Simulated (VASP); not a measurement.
# Dy3GaS2 (P-6m2) in VASP: a series of runs, part 2 of 2

VASP 6.6.1.

**3. Relaxation of cell and atoms, PBE**

This run uses another cell than the first one, of 23.96 Å³/atom.

The input, INCAR:

```
PREC = Accurate ; ENCUT = 500
EDIFF = 1E-7 ; ISMEAR = 0
SIGMA = 0.2 ; LREAL = F
LASPH = T ; NELM = 200
ALGO = Normal ; ISIF = 3
LWAVE = F ; LCHARG = F
GGA = PE ; IBRION = 2
NSW = 36 ; EDIFFG = -0.08
GGA_COMPAT = F ; NELMIN = 4
LMAXMIX = 6
```

The input, KPOINTS:

```
Automatic mesh
0
Gamma
  4 4 2
```

The input, POSCAR:

```
Dy3GaS2
1.0
    4.7231339000      0.0000000000      0.0000000000
   -2.3615669500      4.0903539500      0.0000000000
    0.0000000000      0.0000000000      7.4410549400
Dy Ga S
3 1 2
Direct
    0.0000000000      0.0000000000      0.3538655700
    0.0000000000      0.0000000000      0.6461344300
    0.0000000000      0.0000000000      0.0000000000
    0.3333333300      0.6666666700      0.5000000000
    0.3333333300      0.6666666700      0.7758886800
    0.3333333300      0.6666666700      0.2241113200
```

Potentials or basis: VASP PAW PBE potentials, release 64 (Dy_3, Ga_d, S), 4f in core.

The run is started by

```sh
> cat potpaw_PBE.64/Dy_3/POTCAR potpaw_PBE.64/Ga_d/POTCAR potpaw_PBE.64/S/POTCAR > POTCAR
> mpirun -np 1 vasp_std > vasp.out
```

OUTCAR:

```text
PREC = Accurate
   ENCUT = 500
   EDIFF = 1E-7
   ISMEAR = 0
   LREAL = F
   LASPH = T
   NELM = 200
   ISIF = 3
   GGA = PE
   IBRION = 2
   NSW = 36
   EDIFFG = -0.08
   NELMIN = 4

 ion  position               nearest neighbor table
   1  0.000  0.000  0.354-   2 2.17   3 2.63   6 2.89   6 2.89   6 2.89   4 2.94   4 2.94   4 2.94

   2  0.000  0.000  0.646-   1 2.17   3 2.63   5 2.89   5 2.89   5 2.89   4 2.94   4 2.94   4 2.94

   3  0.000  0.000  0.000-   2 2.63   1 2.63   5 3.20   6 3.20   5 3.20   6 3.20   5 3.20   6 3.20

   4  0.333  0.667  0.500-   5 2.05   6 2.05   1 2.94   2 2.94   1 2.94   2 2.94   1 2.94   2 2.94

   5  0.333  0.667  0.776-   4 2.05   2 2.89   2 2.89   2 2.89   3 3.20   3 3.20   3 3.20
   6  0.333  0.667  0.224-   4 2.05   1 2.89   1 2.89   1 2.89   3 3.20   3 3.20   3 3.20

  LATTYP: Found a hexagonal cell.
 ALAT       =     4.7231339000
 C/A-ratio  =     1.5754486529

  Lattice vectors:

 A1 = (   4.7231339000,   0.0000000000,   0.0000000000)
 A2 = (  -2.3615669500,   4.0903539500,   0.0000000000)
 A3 = (   0.0000000000,   0.0000000000,   7.4410549400)

Analysis of symmetry for initial positions (statically):
=====================================================================
 Subroutine PRICEL returns:
 Original cell was already a primitive cell.

 Routine SETGRP: Setting up the symmetry group for a
 hexagonal supercell.

 Subroutine GETGRP returns: Found 12 space group operations
 (whereof 12 operations were pure point group operations)
 out of a pool of 24 trial point group operations.

The static configuration has the point symmetry D_3h.

Analysis of symmetry for dynamics (positions and initial velocities):
=====================================================================
 Subroutine PRICEL returns:
 Original cell was already a primitive cell.

 Routine SETGRP: Setting up the symmetry group for a
 hexagonal supercell.

 Subroutine GETGRP returns: Found 12 space group operations
 (whereof 12 operations were pure point group operations)
 out of a pool of 24 trial point group operations.

The dynamic configuration has the point symmetry D_3h.

 Subroutine INISYM returns: Found 12 space group operations
 (whereof 12 operations are pure point group operations),
 and found     1 'primitive' translations

----------------------------------------------------------------------------------------

                                     Primitive cell

  volume of cell :     143.7559

  direct lattice vectors                    reciprocal lattice vectors
     4.723133900  0.000000000  0.000000000     0.211723830  0.122238810  0.000000000
    -2.361566950  4.090353950  0.000000000     0.000000000  0.244477620  0.000000000
     0.000000000  0.000000000  7.441054940     0.000000000  0.000000000  0.134389547

  length of vectors
     4.723133900  4.723133906  7.441054940     0.244477621  0.244477620  0.134389547

  position of ions in fractional coordinates (direct lattice)
     0.000000000  0.000000000  0.353865570
     0.000000000  0.000000000  0.646134430
     0.000000000  0.000000000  0.000000000
     0.333333330  0.666666670  0.500000000
     0.333333330  0.666666670  0.775888680
     0.333333330  0.666666670  0.224111320

  ion indices of the primitive-cell ions
   primitive index   ion index
                 1           1
                 2           2
                 3           3
                 4           4
                 5           5
                 6           6

----------------------------------------------------------------------------------------

 KPOINTS: Automatic mesh

Automatic generation of k-mesh.
 Grid dimensions read from file:
 generate k-points for:    4    4    2

 Generating k-lattice:

  Cartesian coordinates                     Fractional coordinates (reciprocal lattice)
     0.052930958  0.030559703  0.000000000     0.250000000  0.000000000  0.000000000
     0.000000000  0.061119405  0.000000000     0.000000000  0.250000000  0.000000000
     0.000000000  0.000000000  0.067194773     0.000000000  0.000000000  0.500000000

  Length of vectors
     0.061119405  0.061119405  0.067194773

  Shift w.r.t. Gamma in fractional coordinates (k-lattice)
     0.000000000  0.000000000  0.000000000

 Subroutine IBZKPT returns following result:
 ===========================================

 Found      8 irreducible k-points:

 Following reciprocal coordinates:
            Coordinates               Weight
  0.000000  0.000000  0.000000      1.000000
  0.250000 -0.000000  0.000000      6.000000
  0.500000 -0.000000  0.000000      3.000000
  0.250000  0.250000  0.000000      6.000000
  0.000000  0.000000  0.500000      1.000000
  0.250000 -0.000000  0.500000      6.000000
  0.500000 -0.000000  0.500000      3.000000
  0.250000  0.250000  0.500000      6.000000
   k-points           NKPTS =      8   k-points in BZ     NKDIM =      8   number of bands    NBANDS=     31
   number of dos      NEDOS =    301   number of ions     NIONS =      6
   total plane-waves  NPLWV =  69984
   dimension x,y,z NGX =    36 NGY =   36 NGZ =   54
   dimension x,y,z NGXF=    72 NGYF=   72 NGZF=  108
   ions per type =               3   1   2
   NGX,Y,Z   is equivalent  to a cutoff of  12.67, 12.67, 12.06 a.u.
   NGXF,Y,Z  is equivalent  to a cutoff of  25.34, 25.34, 24.13 a.u.
 SYSTEM =  unknown system
   PREC   = accura    normal or accurate (medium, high low for compatibility)
   ISTART =      0    job   : 0-new  1-cont  2-samecut
   ICHARG =      2    charge: 1-file 2-atom 10-const
   ISPIN  =      1    spin polarized calculation?
   LNONCOLLINEAR =      F non collinear calculations
   LSORBIT =      F    spin-orbit coupling
   LASPH  =      T    aspherical Exc in radial PAW
   ENCUT  =  500.0 eV  36.75 Ry    6.06 a.u.   8.61  8.61 13.57*2*pi/ulx,y,z
   NELM   =    200;   NELMIN=  4; NELMDL= -5     # of ELM steps
   EDIFF  = 0.1E-06   stopping-criterion for ELM
   LREAL  =      F    real-space projection
   EDIFFG = -.8E-01   stopping-criterion for IOM
   NSW    =     36    number of steps for IOM
   IBRION =      2    ionic relax: 0-MD 1-quasi-New 2-CG
   NFREE  =      1    steps in history (QN), initial steepest desc. (CG)
   ISIF   =      3    stress and relaxation
   ISYM   =      2    0-nonsym 1-usesym 2-fastsym
   POTIM  = 0.5000    time-step for ionic-motion
   TEBEG  =    0.0;   TEEND  =   0.0 temperature during run
   PSTRESS=    0.0 pullay stress
   NELECT =      52.0000    total number of electrons
   NUPDOWN=      -1.0000    fix difference up-down
   EMIN   =  10.00;   EMAX   =-10.00  energy-range for DOS
   EFERMI =   0.00;   METHOD = LEGACY
   ISMEAR =     0;   SIGMA  =   0.20  broadening in eV -4-tet -1-fermi 0-gaus
   EFERMI_NEDOS =   21; number of points for ismear=-14 and -15
   IALGO  =     38    algorithm
   IMIX   =      4    mixing-type and parameters
     AMIX     =   0.40;   BMIX     =  1.00
     AMIX_MAG =   1.60;   BMIX_MAG =  1.00
  volume/ion in A,a.u.               =      23.96       161.69
  Fermi-wavevector in a.u.,A,eV,Ry     =   1.166453  2.204277 18.512271  1.360614
  Thomas-Fermi vector in A             =   2.302966
   LORBIT       =      0    0 simple, 1 ext, 2 COOP (PROOUT), +10 PAW based schemes
   GGA     = PE    functional components
   LHFCALC =     F    Hartree Fock is set to
   AEXX    =    0.0000 exact exchange contribution
   IVDW    =     0    specifies the selected vdW correction
   LEPSILON=     F    determine dielectric tensor
   LRPA    =     F    only Hartree local field effects (RPA)
 conjugate gradient relaxation of ions
 non-spin polarized calculation
 Gauss-broadening in eV      SIGMA  =   0.20
  energy-cutoff  :      500.00
  volume of cell :      143.76
 maximum number of plane-waves:      3681
 NGX is ok and might be reduce to    36
   NGX = 17   NGY = 17   NGZ = 27

--------------------------------------- Ionic step        1  -------------------------------------------

 number of electron      52.0000009 magnetization

 Free energy of the ion-electron system (eV)
  ---------------------------------------------------
  ext. energy  EPLUGINS =         0.00000000
  ---------------------------------------------------
  free energy    TOTEN  =       -21.82285076 eV

  energy without entropy =      -21.70785764  energy(sigma->0) =      -21.76535420

 E-fermi :   4.8358     XC(G=0):  -9.8656

 val. band max:        4.8235219831   @ k =   0.2500  -0.0000   0.5000
 cond. band min:       4.8438152399   @ k =   0.2500   0.2500   0.5000
 fundamental gap:      0.0202932568
 Fermi energy:         4.8357534194
[... 665 lines left out ...]
     30       5.4419      0.00000
     31       6.3479      0.00000

[... ionic steps 4 to 15 ...]

--------------------------------------- Ionic step       16  -------------------------------------------

 number of electron      51.9999953 magnetization

------------------------ aborting loop because EDIFF is reached ----------------------------------------
[... 75 lines left out ...]
--------------------------------------- Ionic step       18  -------------------------------------------

 number of electron      51.9999931 magnetization

 Free energy of the ion-electron system (eV)
  ---------------------------------------------------
  ext. energy  EPLUGINS =         0.00000000
  ---------------------------------------------------
  free energy    TOTEN  =       -32.77769124 eV

  energy without entropy =      -32.73727343  energy(sigma->0) =      -32.75748233

 E-fermi :   5.0629     XC(G=0): -10.3667

 val. band max:        4.9917242281   @ k =   0.5000  -0.0000   0.5000
 cond. band min:       5.2509866836   @ k =   0.2500  -0.0000   0.5000
 fundamental gap:      0.2592624555
 Fermi energy:         5.0629212172
[... 303 lines left out ...]
  FREE ENERGIE OF THE ION-ELECTRON SYSTEM (eV)
  ---------------------------------------------------
  free  energy   TOTEN  =       -32.7776912386 eV

  energy  without entropy=      -32.7372734255  energy(sigma->0) =      -32.75748233

 reached required accuracy - stopping structural energy minimisation
```

Run time: 6.6 min. Hardware: 1 thread of AMD EPYC 9R45 (Zen 5), shared host; peak memory 0.26 GiB.

What came out:

```
Free energy                           : -32.7777 eV
Relaxed volume                        : 22.93 Å³/atom
Relaxed cell                          : a = 3.748 Å, b = 3.748 Å, c = 11.309 Å, α = 90.00°, β = 90.00°, γ = 120.00°
Space group after relaxing (to 0.1 Å) : P-6m2 (No. 187)
Energy gained by relaxing             : 1825.8 meV/atom
Ionic steps                           : 18
Pressure after relaxing               : -0.1 GPa
Largest force after relaxing          : 0.061 eV/Å
Band gap on the k mesh                : zero (bands 26 and 27 overlap by 1.04 eV)
```

Forces on the atoms (eV/Å):
```
Dy   0.000  0.000 -0.002
Dy   0.000  0.000  0.002
Dy   0.000  0.000  0.000
Ga   0.000  0.000  0.000
S    0.000  0.000 -0.061
S    0.000  0.000  0.061
```

Stress tensor (GPa, compression positive):
```
-0.28  0.00  0.00
 0.00 -0.28  0.00
 0.00  0.00  0.30
```

Step by step:
```
step  energy change (eV)  largest force (eV/Å)  pressure (GPa)  volume (Å³)
   1              0.0000                9.2049           16.74       143.76
   2             -6.4971                1.3063           -6.83       191.35
   3             -6.7140                2.5674           -3.16       170.66
   4             -6.6556                1.8825           -5.54       182.93
   5             -6.7549                2.3080           -4.56       176.87
   6             -8.1033                1.5073           -3.53       159.99
   7             -9.7666                2.7197            9.00       128.03
   8            -10.2561                1.4191            5.59       129.24
   9            -10.2561                1.3818            5.53       129.27
  10            -10.4978                1.2535            1.95       134.48
  11            -10.6045                1.0525           -3.23       144.52
  12            -10.6159                1.0966           -2.15       142.09
  13            -10.7150                1.0106           -1.62       140.87
  14            -10.8802                0.5592            0.48       137.23
  15            -10.8842                0.3998            1.10       136.36
  16            -10.9459                0.0585            0.11       137.62
  17            -10.9478                0.1560           -0.07       137.89
  18            -10.9548                0.0613           -0.09       137.60
```

Final structure:
```
Dy Ga S
1.0
     3.74827    0.00000    0.00000
    -1.87413    3.24610    0.00000
     0.00000    0.00000   11.30902
Dy Ga S
3 1 2
Direct
  0.00000 0.00000 0.31915
  0.00000 0.00000 0.68085
  0.00000 0.00000 0.00000
  0.33333 0.66667 0.50000
  0.33333 0.66667 0.84466
  0.33333 0.66667 0.15534
```

Levels at points of the mesh, in eV from the Fermi level:
| k point | band 23 | band 24 | band 25 | band 26 | band 27 | band 28 | band 29 | band 30 |
| --- | --- | --- | --- | --- | --- | --- | --- | --- |
| (0.00, 0.00, 0.00) | -3.18 | -1.20 | -1.14 | 0.97 | 0.97 | 1.43 | 1.57 | 1.66 |
| (0.50, 0.00, 0.00) | -3.47 | -2.21 | -1.08 | -0.82 | 0.32 | 0.58 | 1.31 | 2.21 |
| (0.00, 0.00, 0.50) | -3.18 | -2.45 | 0.21 | 0.44 | 0.96 | 0.96 | 1.23 | 1.23 |
| (0.50, 0.00, 0.50) | -3.45 | -2.21 | -1.35 | -0.31 | -0.07 | 0.55 | 1.23 | 2.71 |

Caveat: the k points lie up to 0.48 Å⁻¹ apart in the final cell, too coarse for converged energies and pressures of a metal; a cell axis changed by over 15 % at a fixed basis, so the end point is rough; spin-orbit coupling is left out, which moves the levels of the heavy elements; the 4f electrons are frozen in the core, so they carry no moment and show no levels; the run has no spin polarisation; the relaxation stopped at a loose force limit of 0.08 eV/Å, so its end isn't a converged minimum. Spin polarisation is off, so any magnetic state and its effect on volume and gap are missing.

The gap in the log of VASP goes by the Fermi energy; the results here count the filled bands.